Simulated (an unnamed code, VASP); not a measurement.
**Two plane-wave programs on CdH2O2**

```
Cd H O
1.0
     3.62099    0.00000    0.00000
    -1.81050    3.13587    0.00000
     0.00000    0.00000    4.71262
Cd H O
1 2 2
Direct
  0.00000 0.00000 0.00000
  0.66667 0.33333 0.55096
  0.33333 0.66667 0.44904
  0.66667 0.33333 0.75937
  0.33333 0.66667 0.24063
```

Change from the starting cell: strain +0.030 along x and y, +0.015 along z, atoms carried along.

Alike in both runs: task single point; functional PBEsol; k mesh 9 × 9 × 6; occupations gaussian, width 0.05 eV; no spin polarisation.

|  | VASP | unnamed code |
| --- | --- | --- |
| version | VASP 6.6.1 | unnamed code |
| potentials or method | VASP PAW PBE potentials, release 64 (Cd, H, O) | scalar-relativistic, plane waves, PAW |
| plane-wave cutoff (eV) | 520 | 420 |
| valence electrons in the cell | 26 | 34 |

|  | VASP | unnamed code | unnamed code less VASP |
| --- | --- | --- | --- |
| gap on the k mesh at the Fermi level (eV) | 1.42 | 1.43 | +0.010 |
| least direct gap on the mesh (eV) | 1.77 | 1.78 | +0.009 |
| pressure (GPa) | -6.4 | -7.0 | -0.54 |
| traceless stress, the component that is largest in VASP (GPa) | 1.21 | 0.84 | -0.376 |
| rms of the force components (eV/Å) | 0.165 | 0.156 | -0.0089 |

VASP's potentials were made for PBE, not for PBEsol. Atom by atom the forces differ by 0.053 eV/Å (rms over components). VASP's potentials hold 26 valence electrons a cell and the unnamed code's 34, so a difference there can come from the potentials and not from the codes.
